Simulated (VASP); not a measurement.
# MgZr2N4 (I4/mmm) in VASP: single point with PBE

Aim: the single point of MgZr2N4 with PBE.

Program: VASP 6.6.1. These are calculated values, not measurements. Logs are shortened: lines on timing, memory, paths and dates and some standing lists are left out, and cuts for length are marked.

### 1 The cell of the first run

Symmetry: I4/mmm, No. 139, tetragonal system. Conventional cell: a = 5.280 Å, b = 5.280 Å, c = 5.906 Å, α = 90.00°, β = 90.00°, γ = 90.00°. Within 2.6 Å of Mg (site symmetry 4/mmm) lie 4 N at 1.97 Å. Zr (site symmetry -4m2) has 8 N at 2.38 Å and 2 Zr at 2.95 Å and 4 Mg at 3.02 Å within 3.1 Å. Within 2.6 Å of N (site symmetry m2m) lie 1 Mg at 1.97 Å and 4 Zr at 2.38 Å and 2 N at 2.50 Å.

The cell was generated, and may not be a known phase.

### 2 Single point, PBE

File INCAR:

```
SYSTEM = MgZr2N4
  ALGO = Normal
  EDIFF = 1E-6
  ENCUT = 600
  GGA = PE
  GGA_COMPAT = .FALSE.
  ISIF = 2
  ISMEAR = 0
  LASPH = .TRUE.
  LCHARG = .FALSE.
  LREAL = .FALSE.
  LWAVE = .FALSE.
  NBANDS = 32
  NELM = 120
  PREC = Accurate
  SIGMA = 0.2
```

File KPOINTS:

```
k-points
0
G
  4 4 4
  0 0 0
```

File POSCAR:

```
MgZr2N4
1.0
   -2.6398322331      2.6398322331      2.9531703924
    2.6398322331     -2.6398322331      2.9531703924
    2.6398322331      2.6398322331     -2.9531703924
Mg Zr N
1 2 4
Direct
    0.0000000000      0.0000000000      0.0000000000
    0.7500000000      0.2500000000      0.5000000000
    0.2500000000      0.7500000000      0.5000000000
    0.2633447813      0.2633447813      0.5266895627
    0.7366552187      0.7366552187      0.4733104373
    0.2633447813      0.7366552187      0.0000000000
    0.7366552187      0.2633447813      0.0000000000
```

Potentials or basis: VASP PAW PBE potentials, release 64 (Mg, Zr_sv, N).

Started as:

```console
$ cat potpaw_PBE.64/Mg/POTCAR potpaw_PBE.64/Zr_sv/POTCAR potpaw_PBE.64/N/POTCAR > POTCAR
$ mpirun -np 1 vasp_std > vasp.out
```

OUTCAR:

```text
SYSTEM = MgZr2N4
   EDIFF = 1E-6
   ENCUT = 600
   GGA = PE
   ISIF = 2
   ISMEAR = 0
   LASPH = .TRUE.
   LREAL = .FALSE.
   NELM = 120
   PREC = Accurate

 ion  position               nearest neighbor table
   1  0.000  0.000  0.000-   6 1.97   7 1.97   4 1.97   5 1.97   3 3.02   3 3.02   2 3.02   2 3.02
                             3 3.02   2 3.02   2 3.02   3 3.02
   2  0.750  0.250  0.500-   4 2.38   5 2.38   7 2.38   7 2.38   6 2.38   6 2.38   4 2.38   5 2.38
                             3 2.95   3 2.95   1 3.02   1 3.02   1 3.02   1 3.02   3 3.73   3 3.73
   3  0.250  0.750  0.500-   4 2.38   5 2.38   6 2.38   6 2.38   7 2.38   7 2.38   4 2.38   5 2.38
                             2 2.95   2 2.95   1 3.02   1 3.02   1 3.02   1 3.02   2 3.73   2 3.73
   4  0.263  0.263  0.527-   1 1.97   3 2.38   2 2.38   3 2.38   2 2.38
   5  0.737  0.737  0.473-   1 1.97   2 2.38   3 2.38   2 2.38   3 2.38
   6  0.263  0.737  0.000-   1 1.97   2 2.38   3 2.38   3 2.38   2 2.38
   7  0.737  0.263  0.000-   1 1.97   3 2.38   2 2.38   2 2.38   3 2.38

  LATTYP: Found a body centered tetragonal cell.
 ALAT       =     5.2796644662
 C/A-ratio  =     1.1186962396

  Lattice vectors:

 A1 = (  -2.6398322331,   2.6398322331,   2.9531703924)
 A2 = (   2.6398322331,  -2.6398322331,   2.9531703924)
 A3 = (   2.6398322331,   2.6398322331,  -2.9531703924)

Analysis of symmetry for initial positions (statically):
=====================================================================
 Subroutine PRICEL returns:
 Original cell was already a primitive cell.

 Routine SETGRP: Setting up the symmetry group for a
 body centered tetragonal supercell.

 Subroutine GETGRP returns: Found 16 space group operations
 (whereof 16 operations were pure point group operations)
 out of a pool of 16 trial point group operations.

The static configuration has the point symmetry D_4h.

Analysis of symmetry for dynamics (positions and initial velocities):
=====================================================================
 Subroutine PRICEL returns:
 Original cell was already a primitive cell.

 Routine SETGRP: Setting up the symmetry group for a
 body centered tetragonal supercell.

 Subroutine GETGRP returns: Found 16 space group operations
 (whereof 16 operations were pure point group operations)
 out of a pool of 16 trial point group operations.

The dynamic configuration has the point symmetry D_4h.

 Subroutine INISYM returns: Found 16 space group operations
 (whereof 16 operations are pure point group operations),
 and found     1 'primitive' translations

----------------------------------------------------------------------------------------

                                     Primitive cell

  volume of cell :      82.3192

  direct lattice vectors                    reciprocal lattice vectors
    -2.639832233  2.639832233  2.953170392     0.000000000  0.189405976  0.169309567
     2.639832233 -2.639832233  2.953170392     0.189405976  0.000000000  0.169309567
     2.639832233  2.639832233 -2.953170392     0.189405976  0.189405976  0.000000000

  length of vectors
     4.760109642  4.760109642  4.760109642     0.254047935  0.254047935  0.267860500

  position of ions in fractional coordinates (direct lattice)
     0.000000000  0.000000000  0.000000000
     0.750000000  0.250000000  0.500000000
     0.250000000  0.750000000  0.500000000
     0.263344781  0.263344781  0.526689563
     0.736655219  0.736655219  0.473310437
     0.263344781  0.736655219  0.000000000
     0.736655219  0.263344781  0.000000000

  ion indices of the primitive-cell ions
   primitive index   ion index
                 1           1
                 2           2
                 3           3
                 4           4
                 5           5
                 6           6
                 7           7

----------------------------------------------------------------------------------------

 KPOINTS: k-points

Automatic generation of k-mesh.
 Grid dimensions read from file:
 generate k-points for:    4    4    4

 Generating k-lattice:

  Cartesian coordinates                     Fractional coordinates (reciprocal lattice)
     0.000000000  0.047351494  0.042327392     0.250000000  0.000000000 -0.000000000
     0.047351494  0.000000000  0.042327392     0.000000000  0.250000000 -0.000000000
     0.047351494  0.047351494  0.000000000     0.000000000  0.000000000  0.250000000

  Length of vectors
     0.063511984  0.063511984  0.066965125

  Shift w.r.t. Gamma in fractional coordinates (k-lattice)
     0.000000000  0.000000000  0.000000000

 Subroutine IBZKPT returns following result:
 ===========================================

 Found     13 irreducible k-points:

 Following reciprocal coordinates:
            Coordinates               Weight
  0.000000  0.000000  0.000000      1.000000
  0.250000  0.000000  0.000000      8.000000
  0.500000  0.000000  0.000000      4.000000
  0.250000  0.250000  0.000000      8.000000
  0.500000  0.250000 -0.000000     16.000000
 -0.250000  0.250000  0.000000      4.000000
  0.500000  0.500000  0.000000      2.000000
  0.250000  0.250000  0.250000      2.000000
 -0.250000  0.250000  0.250000      4.000000
  0.500000  0.500000  0.250000      4.000000
 -0.250000  0.500000  0.250000      8.000000
 -0.250000 -0.250000  0.250000      2.000000
  0.500000  0.500000  0.500000      1.000000
   k-points           NKPTS =     13   k-points in BZ     NKDIM =     13   number of bands    NBANDS=     32
   number of dos      NEDOS =    301   number of ions     NIONS =      7
   total plane-waves  NPLWV =  64000
   dimension x,y,z NGX =    40 NGY =   40 NGZ =   40
   dimension x,y,z NGXF=    80 NGYF=   80 NGZF=   80
   ions per type =               1   2   4
   NGX,Y,Z   is equivalent  to a cutoff of  13.97, 13.97, 13.97 a.u.
   NGXF,Y,Z  is equivalent  to a cutoff of  27.94, 27.94, 27.94 a.u.
 SYSTEM =  MgZr2N4
   PREC   = accura    normal or accurate (medium, high low for compatibility)
   ISTART =      0    job   : 0-new  1-cont  2-samecut
   ICHARG =      2    charge: 1-file 2-atom 10-const
   ISPIN  =      1    spin polarized calculation?
   LNONCOLLINEAR =      F non collinear calculations
   LSORBIT =      F    spin-orbit coupling
   LASPH  =      T    aspherical Exc in radial PAW
   ENCUT  =  600.0 eV  44.10 Ry    6.64 a.u.   9.51  9.51  9.51*2*pi/ulx,y,z
   NELM   =    120;   NELMIN=  2; NELMDL= -5     # of ELM steps
   EDIFF  = 0.1E-05   stopping-criterion for ELM
   LREAL  =      F    real-space projection
   EDIFFG = 0.1E-04   stopping-criterion for IOM
   NSW    =      0    number of steps for IOM
   IBRION =     -1    ionic relax: 0-MD 1-quasi-New 2-CG
   NFREE  =      0    steps in history (QN), initial steepest desc. (CG)
   ISIF   =      2    stress and relaxation
   ISYM   =      2    0-nonsym 1-usesym 2-fastsym
   POTIM  = 0.5000    time-step for ionic-motion
   TEBEG  =    0.0;   TEEND  =   0.0 temperature during run
   PSTRESS=    0.0 pullay stress
   NELECT =      46.0000    total number of electrons
   NUPDOWN=      -1.0000    fix difference up-down
   EMIN   =  10.00;   EMAX   =-10.00  energy-range for DOS
   EFERMI =   0.00;   METHOD = LEGACY
   ISMEAR =     0;   SIGMA  =   0.20  broadening in eV -4-tet -1-fermi 0-gaus
   EFERMI_NEDOS =   21; number of points for ismear=-14 and -15
   IALGO  =     38    algorithm
   IMIX   =      4    mixing-type and parameters
     AMIX     =   0.40;   BMIX     =  1.00
     AMIX_MAG =   1.60;   BMIX_MAG =  1.00
  volume/ion in A,a.u.               =      11.76        79.36
  Fermi-wavevector in a.u.,A,eV,Ry     =   1.348426  2.548155 24.738823  1.818252
  Thomas-Fermi vector in A             =   2.476096
   LORBIT       =      0    0 simple, 1 ext, 2 COOP (PROOUT), +10 PAW based schemes
   GGA     = PE    functional components
   LHFCALC =     F    Hartree Fock is set to
   AEXX    =    0.0000 exact exchange contribution
   IVDW    =     0    specifies the selected vdW correction
   LEPSILON=     F    determine dielectric tensor
   LRPA    =     F    only Hartree local field effects (RPA)
 non-spin polarized calculation
 Gauss-broadening in eV      SIGMA  =   0.20
  energy-cutoff  :      600.00
  volume of cell :       82.32
 maximum number of plane-waves:      2779
 NGX is ok and might be reduce to    40

 number of electron      46.0000002 magnetization

 Free energy of the ion-electron system (eV)
  ---------------------------------------------------
  ext. energy  EPLUGINS =         0.00000000
  ---------------------------------------------------
  free energy    TOTEN  =       -54.13283258 eV

  energy without entropy =      -54.07263887  energy(sigma->0) =      -54.10273573

 E-fermi :   7.5160     XC(G=0): -11.5375

 val. band max:        7.4900149532   @ k =  -0.2500  -0.2500   0.2500
 cond. band min:       7.5555397002   @ k =  -0.2500   0.2500   0.2500
 fundamental gap:      0.0655247470
 Fermi energy:         7.5159715821

 k-point     1 :       0.0000    0.0000    0.0000
  band No.  band energies     occupation
      1     -41.5541      2.00000
      2     -41.4158      2.00000
      3     -20.1081      2.00000
      4     -19.5220      2.00000
      5     -19.5220      2.00000
      6     -19.4948      2.00000
[... 24 lines left out ...]
     31      11.1678      0.00000
     32      11.3021      0.00000

 k-point     2 :       0.2500    0.0000    0.0000
  band No.  band energies     occupation
      1     -41.5338      2.00000
      2     -41.4360      2.00000
      3     -19.9738      2.00000
      4     -19.5292      2.00000
      5     -19.5264      2.00000
      6     -19.5080      2.00000
[... 24 lines left out ...]
     31      11.8754      0.00000
     32      11.9851      0.00000
[... 348 lines left out ...]
     31      12.8801      0.00000
     32      13.2524      0.00000

 k-point    13 :       0.5000    0.5000    0.5000
  band No.  band energies     occupation
      1     -41.5372      2.00000
      2     -41.4305      2.00000
      3     -20.2142      2.00000
      4     -19.7138      2.00000
      5     -19.7138      2.00000
      6     -19.3625      2.00000
[... 24 lines left out ...]
     31      14.4920      0.00000
     32      15.1317      0.00000

------------------------ aborting loop because EDIFF is reached ----------------------------------------

  FORCE on cell =-STRESS in cart. coord.  units (eV):
  Direction    XX          YY          ZZ          XY          YZ          ZX
  --------------------------------------------------------------------------------------
  -------------------------------------------------------------------------------------
  Total        0.1106094      0.1106094     -0.0602645      0.0000000      0.0000000      0.0000000
  in kB        2.1527882      2.1527882     -1.1729263      0.0000000      0.0000000      0.0000000
  external PRESSURE =       1.0442167 kB  Pullay stress =       0.0000000 kB

 VOLUME and BASIS-vectors are now :
 -----------------------------------------------------------------------------
  energy-cutoff  :      600.00
  volume of cell :       82.32
      direct lattice vectors                 reciprocal lattice vectors
    -2.639832233  2.639832233  2.953170392     0.000000000  0.189405976  0.169309567
     2.639832233 -2.639832233  2.953170392     0.189405976  0.000000000  0.169309567
     2.639832233  2.639832233 -2.953170392     0.189405976  0.189405976  0.000000000

 POSITION                                       TOTAL-FORCE (eV/Angst)
 -----------------------------------------------------------------------------------
      0.00000      0.00000      0.00000         0.000000      0.000000     -0.000000
      0.00000      2.63983      1.47659         0.000000     -0.000000     -0.000000
      2.63983      0.00000      1.47659         0.000000      0.000000     -0.000000
      1.39037      1.39037     -0.00000         0.009262      0.009262      0.000000
      1.24946      1.24946      2.95317        -0.009262     -0.009262     -0.000000
      1.24946     -1.24946      2.95317        -0.009262      0.009262     -0.000000
     -1.24946      1.24946      2.95317         0.009262     -0.009262     -0.000000
 -----------------------------------------------------------------------------------
    total drift:                                0.000000      0.000000     -0.000000

  FREE ENERGIE OF THE ION-ELECTRON SYSTEM (eV)
  ---------------------------------------------------
  free  energy   TOTEN  =       -54.1328325788 eV

  energy  without entropy=      -54.0726388749  energy(sigma->0) =      -54.10273573
```

It took 82 s on 1 thread of Intel Xeon (Emerald Rapids), shared host; peak memory 0.25 GiB.

What came out:

| Item | Value |
| --- | --- |
| Free energy | -54.1328 eV |
| Pressure | 0.1 GPa |
| Largest force | 0.013 eV/Å |
| Band gap on the k mesh | zero (bands 23 and 24 overlap by 2.08 eV) |

Forces on the atoms (eV/Å):
```
Mg   0.000  0.000  0.000
Zr   0.000  0.000  0.000
Zr   0.000  0.000  0.000
N    0.009  0.009  0.000
N   -0.009 -0.009  0.000
N   -0.009  0.009  0.000
N    0.009 -0.009  0.000
```

Stress tensor (GPa, compression positive):
```
 0.22  0.00  0.00
 0.00  0.22  0.00
 0.00  0.00 -0.12
```

Levels at points of the mesh, in eV from the Fermi level:
```tsv
k point	band 21	band 22	band 23	band 24	band 25	band 26
(0.00, 0.00, 0.00)	-0.36	0.22	0.31	0.31	0.64	1.15
(0.50, 0.00, 0.00)	-1.59	-1.30	0.33	0.62	2.38	2.55
(0.50, 0.50, 0.00)	-1.50	-1.43	-1.39	-0.31	0.83	1.76
(0.50, 0.50, 0.50)	-1.20	0.14	0.14	0.88	1.84	2.99
```

Caveat: the k points lie up to 0.40 Å⁻¹ apart, too coarse for converged energies and pressures of a metal.

The gap in the log of VASP goes by the Fermi energy; the results here count the filled bands.